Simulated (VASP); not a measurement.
# Si (Fd-3m) in VASP: notebook

Runs on Si. Level: PBEsol. Tasks: single point, relaxation of cell and atoms.

Program: VASP 6.6.1. These are calculated values, not measurements. Logs are shortened: lines on timing, memory, paths and dates and some standing lists are left out, and cuts for length are marked.

## (1) The cell of the first run

The structure is cubic, space group Fd-3m (No. 227). Conventional cell: a = 5.434 Å, b = 5.434 Å, c = 5.434 Å, α = 90.00°, β = 90.00°, γ = 90.00°. Si (site symmetry -43m) has 4 Si at 2.35 Å within 3.1 Å.

## (2) Single point, PBEsol

Input file INCAR:

```
SYSTEM = Si
  PREC = Accurate
  ENCUT = 520
  EDIFF = 1E-6
  ISMEAR = 0
  SIGMA = 0.02
  LREAL = .FALSE.
  LASPH = .TRUE.
  NELM = 80
  ALGO = Normal
  ISIF = 2
  LWAVE = .FALSE.
  LCHARG = .FALSE.
  GGA = PS
  NBANDS = 11
```

Input file KPOINTS:

```
regular mesh
0
G
  12 12 12
  0 0 0
```

Input file POSCAR:

```
Si
1.0
    0.0000000000      2.7169171026      2.7169171026
    2.7169171026      0.0000000000      2.7169171026
    2.7169171026      2.7169171026      0.0000000000
Si
2
Direct
    0.7500000000      0.7500000000      0.7500000000
    0.5000000000      0.5000000000      0.5000000000
```

Potentials or basis: VASP PAW PBE potentials, release 64 (Si).

Run with:

```sh
$ cat potpaw_PBE.64/Si/POTCAR > POTCAR
$ mpirun -np 1 vasp_std > vasp.out
```

OUTCAR:

```text
SYSTEM = Si
   PREC = Accurate
   ENCUT = 520
   EDIFF = 1E-6
   ISMEAR = 0
   LREAL = .FALSE.
   LASPH = .TRUE.
   NELM = 80
   ISIF = 2
   GGA = PS

 ion  position               nearest neighbor table
   1  0.750  0.750  0.750-   2 2.35   2 2.35   2 2.35   2 2.35
   2  0.500  0.500  0.500-   1 2.35   1 2.35   1 2.35   1 2.35

  LATTYP: Found a face centered cubic cell.
 ALAT       =     5.4338342052

  Lattice vectors:

 A1 = (   0.0000000000,   2.7169171026,   2.7169171026)
 A2 = (   2.7169171026,   0.0000000000,   2.7169171026)
 A3 = (   2.7169171026,   2.7169171026,   0.0000000000)

Analysis of symmetry for initial positions (statically):
=====================================================================
 Subroutine PRICEL returns:
 Original cell was already a primitive cell.

 Routine SETGRP: Setting up the symmetry group for a
 face centered cubic supercell.

 Subroutine GETGRP returns: Found 48 space group operations
 (whereof 24 operations were pure point group operations)
 out of a pool of 48 trial point group operations.

The static configuration has the point symmetry T_d .
 The point group associated with its full space group is O_h .

Analysis of symmetry for dynamics (positions and initial velocities):
=====================================================================
 Subroutine PRICEL returns:
 Original cell was already a primitive cell.

 Routine SETGRP: Setting up the symmetry group for a
 face centered cubic supercell.

 Subroutine GETGRP returns: Found 48 space group operations
 (whereof 24 operations were pure point group operations)
 out of a pool of 48 trial point group operations.

The dynamic configuration has the point symmetry T_d .
 The point group associated with its full space group is O_h .

 Subroutine INISYM returns: Found 48 space group operations
 (whereof 24 operations are pure point group operations),
 and found     1 'primitive' translations

----------------------------------------------------------------------------------------

                                     Primitive cell

  volume of cell :      40.1106

  direct lattice vectors                    reciprocal lattice vectors
     0.000000000  2.716917103  2.716917103    -0.184032115  0.184032115  0.184032115
     2.716917103  0.000000000  2.716917103     0.184032115 -0.184032115  0.184032115
     2.716917103  2.716917103  0.000000000     0.184032115  0.184032115 -0.184032115

  length of vectors
     3.842301014  3.842301014  3.842301014     0.318752973  0.318752973  0.318752973

  position of ions in fractional coordinates (direct lattice)
     0.750000000  0.750000000  0.750000000
[... 83 lines left out ...]
   NFREE  =      0    steps in history (QN), initial steepest desc. (CG)
   ISIF   =      2    stress and relaxation
   ISYM   =      2    0-nonsym 1-usesym 2-fastsym
   POTIM  = 0.5000    time-step for ionic-motion
   TEBEG  =    0.0;   TEEND  =   0.0 temperature during run
   PSTRESS=    0.0 pullay stress
   NELECT =       8.0000    total number of electrons
   NUPDOWN=      -1.0000    fix difference up-down
   EMIN   =  10.00;   EMAX   =-10.00  energy-range for DOS
   EFERMI =   0.00;   METHOD = LEGACY
   ISMEAR =     0;   SIGMA  =   0.02  broadening in eV -4-tet -1-fermi 0-gaus
   EFERMI_NEDOS =   21; number of points for ismear=-14 and -15
   IALGO  =     38    algorithm
   IMIX   =      4    mixing-type and parameters
     AMIX     =   0.40;   BMIX     =  1.00
     AMIX_MAG =   1.60;   BMIX_MAG =  1.00
  volume/ion in A,a.u.               =      20.06       135.34
  Fermi-wavevector in a.u.,A,eV,Ry     =   0.956500  1.807523 12.447872  0.914893
  Thomas-Fermi vector in A             =   2.085434
   LORBIT       =      0    0 simple, 1 ext, 2 COOP (PROOUT), +10 PAW based schemes
   GGA     = PS    functional components
   LHFCALC =     F    Hartree Fock is set to
   AEXX    =    0.0000 exact exchange contribution
   IVDW    =     0    specifies the selected vdW correction
   LEPSILON=     F    determine dielectric tensor
   LRPA    =     F    only Hartree local field effects (RPA)
 non-spin polarized calculation
 Gauss-broadening in eV      SIGMA  =   0.02
  energy-cutoff  :      520.00
  volume of cell :       40.11
 maximum number of plane-waves:      1106
 NGX is ok and might be reduce to    30
   NGX = 15   NGY = 15   NGZ = 15

 number of electron       8.0000001 magnetization

 Free energy of the ion-electron system (eV)
  ---------------------------------------------------
  ext. energy  EPLUGINS =         0.00000000
  ---------------------------------------------------
  free energy    TOTEN  =       -11.49324603 eV

  energy without entropy =      -11.49324603  energy(sigma->0) =      -11.49324603

 E-fermi :   5.9318     XC(G=0):  -9.5472

 val. band max:        5.7721911979   @ k =   0.0000   0.0000   0.0000
 cond. band min:       6.2318273227   @ k =   0.4167   0.4167   0.0000
 fundamental gap:      0.4596361248
 Fermi energy:         5.9318009326

 k-point     1 :       0.0000    0.0000    0.0000
  band No.  band energies     occupation
      1      -6.2062      2.00000
      2       5.7722      2.00000
      3       5.7722      2.00000
      4       5.7722      2.00000
      5       8.2890      0.00000
      6       8.2890      0.00000
      7       8.2890      0.00000
      8       9.0766      0.00000
      9      13.4598      0.00000
     10      13.4598      0.00000
     11      13.4757      0.00000
[... 309 lines left out ...]
 k-point    24 :      -0.4167    0.1667    0.0000
  band No.  band energies     occupation
      1      -3.5874      2.00000
      2      -1.0222      2.00000
      3       2.7516      2.00000
      4       4.1713      2.00000
      5       7.8717      0.00000
      6       9.7663      0.00000
      7      10.1076      0.00000
      8      13.6594      0.00000
      9      14.2174      0.00000
     10      14.4963      0.00000
     11      16.7842      0.00000

 [... further k-points ...]
[... 5 lines left out ...]
  --------------------------------------------------------------------------------------
  -------------------------------------------------------------------------------------
  Total        0.0249481      0.0249481      0.0249481     -0.0000000     -0.0000000     -0.0000000
  in kB        0.9965259      0.9965259      0.9965259     -0.0000000     -0.0000000     -0.0000000
  external PRESSURE =       0.9965259 kB  Pullay stress =       0.0000000 kB

 VOLUME and BASIS-vectors are now :
 -----------------------------------------------------------------------------
  energy-cutoff  :      520.00
  volume of cell :       40.11
      direct lattice vectors                 reciprocal lattice vectors
     0.000000000  2.716917103  2.716917103    -0.184032115  0.184032115  0.184032115
     2.716917103  0.000000000  2.716917103     0.184032115 -0.184032115  0.184032115
     2.716917103  2.716917103  0.000000000     0.184032115  0.184032115 -0.184032115

 POSITION                                       TOTAL-FORCE (eV/Angst)
 -----------------------------------------------------------------------------------
      4.07538      4.07538      4.07538        -0.000000     -0.000000      0.000000
      2.71692      2.71692      2.71692         0.000000      0.000000     -0.000000
 -----------------------------------------------------------------------------------
    total drift:                               -0.000000     -0.000000     -0.000000

  FREE ENERGIE OF THE ION-ELECTRON SYSTEM (eV)
  ---------------------------------------------------
  free  energy   TOTEN  =       -11.4932460339 eV

  energy  without entropy=      -11.4932460339  energy(sigma->0) =      -11.49324603
```

OSZICAR:

```text
N       E                     dE             d eps       ncg     rms          rms(c)
DAV:   1     0.736643701918E+01    0.73664E+01   -0.32197E+03  1584   0.587E+02
DAV:   2    -0.111647568206E+02   -0.18531E+02   -0.17848E+02  2161   0.860E+01
DAV:   3    -0.117110349191E+02   -0.54628E+00   -0.54434E+00  2015   0.128E+01
DAV:   4    -0.117153499425E+02   -0.43150E-02   -0.43147E-02  1886   0.146E+00
DAV:   5    -0.117153895056E+02   -0.39563E-04   -0.39563E-04  2007   0.127E-01    0.496E+00
DAV:   6    -0.115623002914E+02    0.15309E+00   -0.82369E-02  1820   0.115E+00    0.297E+00
DAV:   7    -0.114925865928E+02    0.69714E-01   -0.14688E-01  1823   0.162E+00    0.181E-01
DAV:   8    -0.114931710012E+02   -0.58441E-03   -0.58847E-03  1794   0.426E-01    0.811E-02
DAV:   9    -0.114932352742E+02   -0.64273E-04   -0.95652E-05  2015   0.642E-02    0.564E-02
DAV:  10    -0.114932462555E+02   -0.10981E-04   -0.10518E-05  1849   0.178E-02    0.655E-03
DAV:  11    -0.114932460339E+02    0.22162E-06   -0.68204E-07  1807   0.411E-03
   1 F= -.11493246E+02 E0= -.11493246E+02  d E =-.429152E-32
```

It took 26 s on 1 thread of AMD EPYC 7R43 (Zen 3), shared host; peak memory 0.14 GiB.

What came out:

```yaml
Free_energy: -11.4932 eV
Pressure: 0.1 GPa
Band_gap_on_the_k_mesh: 0.46 eV, indirect (least direct gap 2.52 eV)
```

Levels at points of the mesh, in eV from the valence-band top:
```tsv
k point	band 1	band 2	band 3	band 4	band 5	band 6	band 7	band 8
(0.00, 0.00, 0.00)	-11.98	0.00	0.00	0.00	2.52	2.52	2.52	3.30
(0.50, 0.00, 0.00)	-9.63	-7.01	-1.20	-1.20	1.46	3.27	3.27	7.51
(0.50, 0.50, 0.00)	-7.82	-7.82	-2.87	-2.87	0.59	0.59	10.05	10.05
```

Caveat: the PAW data sets were made with another functional, which shifts forces and pressure a little.

## (3) Relaxation of cell and atoms, PBEsol

Input file INCAR:

```
PREC = Accurate ; ENCUT = 600
EDIFF = 1E-6 ; ISMEAR = 0
SIGMA = 0.02 ; LREAL = False
LASPH = True ; NELM = 60
ALGO = Normal ; ISIF = 3
LWAVE = False ; LCHARG = False
GGA = PS ; IBRION = 2
NSW = 100 ; EDIFFG = -0.005
```

Input file KPOINTS:

```
regular mesh
0
Gamma
  12 12 12
```

POSCAR is that of step 2.

Potentials or basis: VASP PAW PBE potentials, release 64 (Si).

Run with:

```sh
$ cat potpaw_PBE.64/Si/POTCAR > POTCAR
$ mpirun -np 1 vasp_std > vasp.out
```

Run time: 36 s. Hardware: 1 thread of AMD EPYC 7R43 (Zen 3), shared host; peak memory 0.14 GiB.

The run converged. Its results:

```yaml
Free_energy: -11.4932 eV
Relaxed_volume: 20.08 Å³/atom
Relaxed_cell: a = 3.844 Å, b = 3.844 Å, c = 3.844 Å, α = 60.00°, β = 60.00°, γ = 60.00°
Space_group_after_relaxing_to_0.05_Å: Fd-3m (No. 227)
Energy_gained_by_relaxing: 0.0 meV/atom
Ionic_steps: 3
Pressure_after_relaxing: 0.0 GPa
Band_gap_on_the_k_mesh: 0.46 eV, indirect (least direct gap 2.52 eV)
```

Final structure:
```cif
data_structure
_symmetry_space_group_name_H-M 'P 1'
_symmetry_Int_Tables_number 1
_cell_length_a 3.8437
_cell_length_b 3.8437
_cell_length_c 3.8437
_cell_angle_alpha 60.000
_cell_angle_beta 60.000
_cell_angle_gamma 60.000
_cell_volume 40.15
loop_
_atom_site_label
_atom_site_type_symbol
_atom_site_fract_x
_atom_site_fract_y
_atom_site_fract_z
_atom_site_occupancy
Si1 Si 0.75000 0.75000 0.75000 1
Si2 Si 0.50000 0.50000 0.50000 1
```

Levels at points of the mesh, in eV from the valence-band top:
```
           k point  band 1  band 2  band 3  band 4  band 5  band 6  band 7  band 8
(0.00, 0.00, 0.00)  -11.97    0.00    0.00    0.00    2.52    2.52    2.52    3.29
(0.50, 0.00, 0.00)   -9.63   -7.00   -1.20   -1.20    1.46    3.27    3.27    7.51
(0.50, 0.50, 0.00)   -7.82   -7.82   -2.87   -2.87    0.60    0.60   10.04   10.04
```

Caveat: the PAW data sets were made with another functional, which shifts forces and pressure a little. A k mesh can miss the band edges.
